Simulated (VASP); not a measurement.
# Hg4S (Im-3m) in VASP: further runs, part 2 of 2

VASP 6.6.1.

### Step 3. Relaxation of cell and atoms, PBE

This run uses another cell than the first one, of 25.10 Å³/atom.

INCAR reads:

```
PREC = Accurate
ENCUT = 500
EDIFF = 1E-7
ISMEAR = 0
SIGMA = 0.1
LREAL = False
LASPH = True
NELM = 120
ALGO = Normal
ISIF = 3
LWAVE = False
LCHARG = False
GGA = PE
IBRION = 2
NSW = 90
EDIFFG = -0.04
GGA_COMPAT = False
NELMIN = 4
```

KPOINTS reads:

```
regular mesh
0
Gamma
  4 4 4
```

POSCAR reads:

```
Hg4S
1.0
   -3.1540793600      3.1540793600      3.1540793600
    3.1540793600     -3.1540793600      3.1540793600
    3.1540793600      3.1540793600     -3.1540793600
Hg S
4 1
Direct
    0.5000000000      0.5000000000      0.5000000000
    0.5000000000      0.0000000000      0.0000000000
    0.0000000000      0.0000000000      0.5000000000
    0.0000000000      0.5000000000      0.0000000000
    0.0000000000      0.0000000000      0.0000000000
```

Potentials or basis: VASP PAW PBE potentials, release 64 (Hg, S).

Command:

```
$ cat potpaw_PBE.64/Hg/POTCAR potpaw_PBE.64/S/POTCAR > POTCAR
$ mpirun -np 1 vasp_std > vasp.out
```

OUTCAR:

```text
PREC = Accurate
   ENCUT = 500
   EDIFF = 1E-7
   ISMEAR = 0
   LREAL = False
   LASPH = True
   NELM = 120
   ISIF = 3
   GGA = PE
   IBRION = 2
   NSW = 90
   EDIFFG = -0.04
   NELMIN = 4

 ion  position               nearest neighbor table
   1  0.500  0.500  0.500-   5 2.73   5 2.73   4 3.15   2 3.15   2 3.15   4 3.15   3 3.15   3 3.15

   2  0.500  0.000  0.000-   5 2.73   5 2.73   4 3.15   1 3.15   1 3.15   3 3.15   3 3.15   4 3.15

   3  0.000  0.000  0.500-   5 2.73   5 2.73   4 3.15   1 3.15   2 3.15   4 3.15   2 3.15   1 3.15

   4  0.000  0.500  0.000-   5 2.73   5 2.73   3 3.15   1 3.15   2 3.15   3 3.15   1 3.15   2 3.15

   5  0.000  0.000  0.000-   1 2.73   2 2.73   3 2.73   4 2.73   3 2.73   4 2.73   2 2.73   1 2.73

  LATTYP: Found a body centered cubic cell.
 ALAT       =     6.3081587200

  Lattice vectors:

 A1 = (  -3.1540793600,   3.1540793600,   3.1540793600)
 A2 = (   3.1540793600,  -3.1540793600,   3.1540793600)
 A3 = (   3.1540793600,   3.1540793600,  -3.1540793600)

Analysis of symmetry for initial positions (statically):
=====================================================================
 Subroutine PRICEL returns:
 Original cell was already a primitive cell.

 Routine SETGRP: Setting up the symmetry group for a
 body centered cubic supercell.

 Subroutine GETGRP returns: Found 48 space group operations
 (whereof 48 operations were pure point group operations)
 out of a pool of 48 trial point group operations.

The static configuration has the point symmetry O_h .

Analysis of symmetry for dynamics (positions and initial velocities):
=====================================================================
 Subroutine PRICEL returns:
 Original cell was already a primitive cell.

 Routine SETGRP: Setting up the symmetry group for a
 body centered cubic supercell.

 Subroutine GETGRP returns: Found 48 space group operations
 (whereof 48 operations were pure point group operations)
 out of a pool of 48 trial point group operations.

The dynamic configuration has the point symmetry O_h .

 Subroutine INISYM returns: Found 48 space group operations
 (whereof 48 operations are pure point group operations),
 and found     1 'primitive' translations

----------------------------------------------------------------------------------------

                                     Primitive cell

  volume of cell :     125.5099

  direct lattice vectors                    reciprocal lattice vectors
    -3.154079360  3.154079360  3.154079360     0.000000000  0.158524863  0.158524863
     3.154079360 -3.154079360  3.154079360     0.158524863  0.000000000  0.158524863
     3.154079360  3.154079360 -3.154079360     0.158524863  0.158524863  0.000000000

  length of vectors
     5.463025703  5.463025703  5.463025703     0.224188012  0.224188012  0.224188012

  position of ions in fractional coordinates (direct lattice)
     0.500000000  0.500000000  0.500000000
     0.500000000  0.000000000  0.000000000
     0.000000000  0.000000000  0.500000000
     0.000000000  0.500000000  0.000000000
     0.000000000  0.000000000  0.000000000

  ion indices of the primitive-cell ions
   primitive index   ion index
                 1           1
                 2           2
                 3           3
                 4           4
                 5           5

----------------------------------------------------------------------------------------

 KPOINTS: regular mesh

Automatic generation of k-mesh.
 Grid dimensions read from file:
 generate k-points for:    4    4    4

 Generating k-lattice:

  Cartesian coordinates                     Fractional coordinates (reciprocal lattice)
     0.000000000  0.039631216  0.039631216     0.250000000  0.000000000  0.000000000
     0.039631216  0.000000000  0.039631216     0.000000000  0.250000000  0.000000000
     0.039631216  0.039631216  0.000000000     0.000000000  0.000000000  0.250000000

  Length of vectors
     0.056047003  0.056047003  0.056047003

  Shift w.r.t. Gamma in fractional coordinates (k-lattice)
     0.000000000  0.000000000  0.000000000

 Subroutine IBZKPT returns following result:
 ===========================================

 Found      8 irreducible k-points:

 Following reciprocal coordinates:
            Coordinates               Weight
  0.000000  0.000000  0.000000      1.000000
  0.250000  0.000000  0.000000     12.000000
  0.500000  0.000000  0.000000      6.000000
  0.250000  0.250000  0.000000     24.000000
  0.250000  0.250000  0.250000      2.000000
 -0.250000  0.250000  0.250000      6.000000
  0.500000  0.500000  0.250000     12.000000
  0.500000  0.500000  0.500000      1.000000
   k-points           NKPTS =      8   k-points in BZ     NKDIM =      8   number of bands    NBANDS=     32
   number of dos      NEDOS =    301   number of ions     NIONS =      5
   total plane-waves  NPLWV =  64000
   dimension x,y,z NGX =    40 NGY =   40 NGZ =   40
   dimension x,y,z NGXF=    80 NGYF=   80 NGZF=   80
   ions per type =               4   1
   NGX,Y,Z   is equivalent  to a cutoff of  12.17, 12.17, 12.17 a.u.
   NGXF,Y,Z  is equivalent  to a cutoff of  24.34, 24.34, 24.34 a.u.
 SYSTEM =  unknown system
   PREC   = accura    normal or accurate (medium, high low for compatibility)
   ISTART =      0    job   : 0-new  1-cont  2-samecut
   ICHARG =      2    charge: 1-file 2-atom 10-const
   ISPIN  =      1    spin polarized calculation?
   LNONCOLLINEAR =      F non collinear calculations
   LSORBIT =      F    spin-orbit coupling
   LASPH  =      T    aspherical Exc in radial PAW
   ENCUT  =  500.0 eV  36.75 Ry    6.06 a.u.   9.96  9.96  9.96*2*pi/ulx,y,z
   NELM   =    120;   NELMIN=  4; NELMDL= -5     # of ELM steps
   EDIFF  = 0.1E-06   stopping-criterion for ELM
   LREAL  =      F    real-space projection
   EDIFFG = -.4E-01   stopping-criterion for IOM
   NSW    =     90    number of steps for IOM
   IBRION =      2    ionic relax: 0-MD 1-quasi-New 2-CG
   NFREE  =      1    steps in history (QN), initial steepest desc. (CG)
   ISIF   =      3    stress and relaxation
   ISYM   =      2    0-nonsym 1-usesym 2-fastsym
   POTIM  = 0.5000    time-step for ionic-motion
   TEBEG  =    0.0;   TEEND  =   0.0 temperature during run
   PSTRESS=    0.0 pullay stress
   NELECT =      54.0000    total number of electrons
   NUPDOWN=      -1.0000    fix difference up-down
   EMIN   =  10.00;   EMAX   =-10.00  energy-range for DOS
   EFERMI =   0.00;   METHOD = LEGACY
   ISMEAR =     0;   SIGMA  =   0.10  broadening in eV -4-tet -1-fermi 0-gaus
   EFERMI_NEDOS =   21; number of points for ismear=-14 and -15
   IALGO  =     38    algorithm
   IMIX   =      4    mixing-type and parameters
     AMIX     =   0.40;   BMIX     =  1.00
     AMIX_MAG =   1.60;   BMIX_MAG =  1.00
  volume/ion in A,a.u.               =      25.10       169.40
  Fermi-wavevector in a.u.,A,eV,Ry     =   1.235891  2.335495 20.781897  1.527426
  Thomas-Fermi vector in A             =   2.370522
   LORBIT       =      0    0 simple, 1 ext, 2 COOP (PROOUT), +10 PAW based schemes
   GGA     = PE    functional components
   LHFCALC =     F    Hartree Fock is set to
   AEXX    =    0.0000 exact exchange contribution
   IVDW    =     0    specifies the selected vdW correction
   LEPSILON=     F    determine dielectric tensor
   LRPA    =     F    only Hartree local field effects (RPA)
 conjugate gradient relaxation of ions
 non-spin polarized calculation
 Gauss-broadening in eV      SIGMA  =   0.10
  energy-cutoff  :      500.00
  volume of cell :      125.51
 maximum number of plane-waves:      3252
   NGX = 19   NGY = 19   NGZ = 19

--------------------------------------- Ionic step        1  -------------------------------------------

 number of electron      53.9999979 magnetization

 Free energy of the ion-electron system (eV)
  ---------------------------------------------------
  ext. energy  EPLUGINS =         0.00000000
  ---------------------------------------------------
  free energy    TOTEN  =        -3.14371282 eV

  energy without entropy =       -3.13590334  energy(sigma->0) =       -3.13980808

 E-fermi :   2.3643     XC(G=0): -10.0398

 val. band max:        2.2875508262   @ k =  -0.2500   0.2500   0.2500
 cond. band min:       2.5469853088   @ k =  -0.2500   0.2500   0.2500
 fundamental gap:      0.2594344826
 Fermi energy:         2.3643236051

 k-point     1 :       0.0000    0.0000    0.0000
  band No.  band energies     occupation
      1     -11.7689      2.00000
      2      -5.1784      2.00000
      3      -5.1784      2.00000
      4      -4.9115      2.00000
      5      -4.8788      2.00000
      6      -4.8788      2.00000
[... 383 lines left out ...]
  energy  without entropy=       -3.5180528827  energy(sigma->0) =       -3.52136765

--------------------------------------- Ionic step        4  -------------------------------------------

 number of electron      54.0000018 magnetization

 Free energy of the ion-electron system (eV)
  ---------------------------------------------------
  ext. energy  EPLUGINS =         0.00000000
  ---------------------------------------------------
  free energy    TOTEN  =        -3.52870463 eV

  energy without entropy =       -3.52207642  energy(sigma->0) =       -3.52539053

 E-fermi :   0.8865     XC(G=0):  -8.9096

 val. band max:        0.8180905722   @ k =   0.2500   0.0000   0.0000
 cond. band min:       1.2767794748   @ k =   0.5000   0.5000   0.2500
 fundamental gap:      0.4586889027
 Fermi energy:         0.8865081868

 k-point     1 :       0.0000    0.0000    0.0000
  band No.  band energies     occupation
      1     -11.9021      2.00000
      2      -5.7382      2.00000
      3      -5.7382      2.00000
      4      -5.5548      2.00000
      5      -5.5548      2.00000
      6      -5.4869      2.00000
[... 301 lines left out ...]
  FREE ENERGIE OF THE ION-ELECTRON SYSTEM (eV)
  ---------------------------------------------------
  free  energy   TOTEN  =        -3.5287046307 eV

  energy  without entropy=       -3.5220764194  energy(sigma->0) =       -3.52539053

 reached required accuracy - stopping structural energy minimisation
```

OSZICAR:

```text
N       E                     dE             d eps       ncg     rms          rms(c)
DAV:   1     0.422507893275E+03    0.42251E+03   -0.26338E+04   512   0.154E+03
DAV:   2     0.149967287957E+02   -0.40751E+03   -0.39742E+03   552   0.397E+02
DAV:   3    -0.346193022848E+01   -0.18459E+02   -0.18268E+02   600   0.829E+01
[... 44 lines left out ...]
DAV:   5    -0.352866986256E+01    0.20516E-03   -0.14345E-03   584   0.316E-01    0.558E-02
DAV:   6    -0.352869080494E+01   -0.20942E-04   -0.10019E-04   512   0.701E-02    0.165E-02
DAV:   7    -0.352869867304E+01   -0.78681E-05   -0.62792E-06   528   0.131E-02    0.715E-03
DAV:   8    -0.352870463207E+01   -0.59590E-05   -0.53078E-06   520   0.120E-02    0.207E-03
DAV:   9    -0.352870463065E+01    0.14134E-08   -0.33925E-07   480   0.344E-03
   4 F= -.35287046E+01 E0= -.35253905E+01  d E =-.384992E+00
```

CONTCAR:

```text
Hg4S
   1.00000000000000
    -3.3836995085827417    3.3836995085827417    3.3836995085827413
     3.3836995085827417   -3.3836995085827417    3.3836995085827413
     3.3836995085827417    3.3836995085827417   -3.3836995085827413
  Hg              S
     4     1
Direct
     0.5000000000000000    0.5000000000000000    0.5000000000000000
     0.5000000000000000    0.0000000000000000    0.0000000000000000
     0.0000000000000000    0.0000000000000000    0.5000000000000000
     0.0000000000000000    0.5000000000000000    0.0000000000000000
     0.0000000000000000    0.0000000000000000    0.0000000000000000

  0.00000000E+00  0.00000000E+00  0.00000000E+00
  0.00000000E+00  0.00000000E+00  0.00000000E+00
  0.00000000E+00  0.00000000E+00  0.00000000E+00
  0.00000000E+00  0.00000000E+00  0.00000000E+00
  0.00000000E+00  0.00000000E+00  0.00000000E+00
```

It took 3.1 min on 1 thread of Intel Xeon 8481C, shared host; peak memory 0.26 GiB.

What came out:

| Item | Value |
| --- | --- |
| Free energy | -3.5287 eV |
| Relaxed volume | 30.99 Å³/atom |
| Relaxed cell | a = 5.861 Å, b = 5.861 Å, c = 5.861 Å, α = 109.47°, β = 109.47°, γ = 109.47° |
| Space group after relaxing (to 0.1 Å) | Im-3m (No. 229) |
| Energy gained by relaxing | 77.0 meV/atom |
| Ionic steps | 4 |
| Pressure after relaxing | 0.0 GPa |
| Band gap on the k mesh | zero (bands 27 and 28 overlap by 1.75 eV) |

Step by step:
```tsv
step	energy change (eV)	largest force (eV/Å)	pressure (GPa)	volume (Å³)
1	0.0000	0.0000	4.66	125.51
2	-0.2629	0.0000	2.35	139.23
3	-0.3810	0.0000	-0.40	158.11
4	-0.3850	0.0000	-0.01	154.97
```

Final structure:
```yaml
crystal:
  lattice:
    - [-3.38370, 3.38370, 3.38370]
    - [3.38370, -3.38370, 3.38370]
    - [3.38370, 3.38370, -3.38370]
  atoms:
    - { symbol: Hg, position: [0.50000, 0.50000, 0.50000] }
    - { symbol: Hg, position: [0.50000, 0.00000, 0.00000] }
    - { symbol: Hg, position: [0.00000, 0.00000, 0.50000] }
    - { symbol: Hg, position: [0.00000, 0.50000, 0.00000] }
    - { symbol: S, position: [0.00000, 0.00000, 0.00000] }
```

Caveat: the volume moved by over 15 % at a fixed basis, so the end points are rough; spin-orbit coupling is left out, which moves the levels of the heavy elements.

The gap in the log of VASP goes by the Fermi energy; the results here count the filled bands.